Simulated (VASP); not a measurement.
Write the native input for VASP 6.6.1 that does the following.

| Item | Value |
| --- | --- |
| Task | relaxation of the atoms |
| Functional | PBEsol |
| Potentials or basis | VASP PAW PBE potentials, release 64 (Si, Cu) |
| Cutoff | 520 eV |
| k mesh | 2 × 2 × 2 |
| Occupations | fermi-dirac, width 0.02 eV |
| Spin | collinear spin |
| Starting moments | [0.0, 0.0, 0.0, 0.0, 0.0, 0.0, 0.0, 0.0, 0.0, 0.0, 0.0, 0.0, 0.0, 0.0, 0.0, 0.0, 1.0] μB |
| Dipole correction | no |
| Further INCAR settings | LREAL = Auto; ALGO = Normal; EDIFF = 1e-07; IBRION = 2; EDIFFG = -0.03; NSW = 80 |

The structure of CuSi16 (a cell with a defect) lies in POSCAR:

```
CuSi16
1.0
    0.0000000000      5.4300000000      5.4300000000
    5.4300000000      0.0000000000      5.4300000000
    5.4300000000      5.4300000000      0.0000000000
Si Cu
16 1
Direct
    0.0000000000      0.0000000000      0.0000000000
    0.1250000000      0.1250000000      0.1250000000
    0.0000000000      0.0000000000      0.5000000000
    0.1250000000      0.1250000000      0.6250000000
    0.0000000000      0.5000000000      0.0000000000
    0.1250000000      0.6250000000      0.1250000000
    0.0000000000      0.5000000000      0.5000000000
    0.1250000000      0.6250000000      0.6250000000
    0.5000000000      0.0000000000      0.0000000000
    0.6250000000      0.1250000000      0.1250000000
    0.5000000000      0.0000000000      0.5000000000
    0.6250000000      0.1250000000      0.6250000000
    0.5000000000      0.5000000000      0.0000000000
    0.6250000000      0.6250000000      0.1250000000
    0.5000000000      0.5000000000      0.5000000000
    0.6250000000      0.6250000000      0.6250000000
    0.8823848000      0.8705436000      0.8713096000
```

These files were run (other wordings do the same):

INCAR

```
  PREC = Accurate
  ENCUT = 520
  EDIFF = 1E-7
  ISMEAR = -1
  SIGMA = 0.02
  LREAL = Auto
  LASPH = True
  NELM = 150
  ALGO = Normal
  ISIF = 2
  LWAVE = False
  LCHARG = False
  ISPIN = 2
  MAGMOM = 0 0 0 0 0 0 0 0 0 0 0 0 0 0 0 0 1
  LORBIT = 11
  LMAXMIX = 4
  GGA = PS
  IBRION = 2
  NSW = 80
  EDIFFG = -0.03
  KPAR = 2
```

KPOINTS

```
Automatic mesh
0
Gamma
  2 2 2
```

Potentials or basis: VASP PAW PBE potentials, release 64 (Si, Cu).

Run with:

```sh
$ cat potpaw_PBE.64/Si/POTCAR potpaw_PBE.64/Cu/POTCAR > POTCAR
$ mpirun -np 4 vasp_std > vasp.out
```

It gave:

```
Energy gained by relaxing                             : 2.9 meV/atom
Ionic steps                                           : 8
Pressure after relaxing                               : 2.4 GPa
Largest force after relaxing                          : 0.021 eV/Å
Net moment                                            : 0.00 μB per cell
Valence electrons inside the program's atomic spheres : Si 1.70, 1.72, 1.68, 1.69 (each value once); Cu 10.11
```

Caveat: the k points lie up to 0.50 Å⁻¹ apart; the PAW data sets were made with another functional, which shifts forces and pressure a little.

It took 7.7 min on 4 MPI ranks on Intel(R) Xeon(R) 6975P-C (Granite Rapids), with other jobs on the host, peak memory 0.47 GiB a rank.
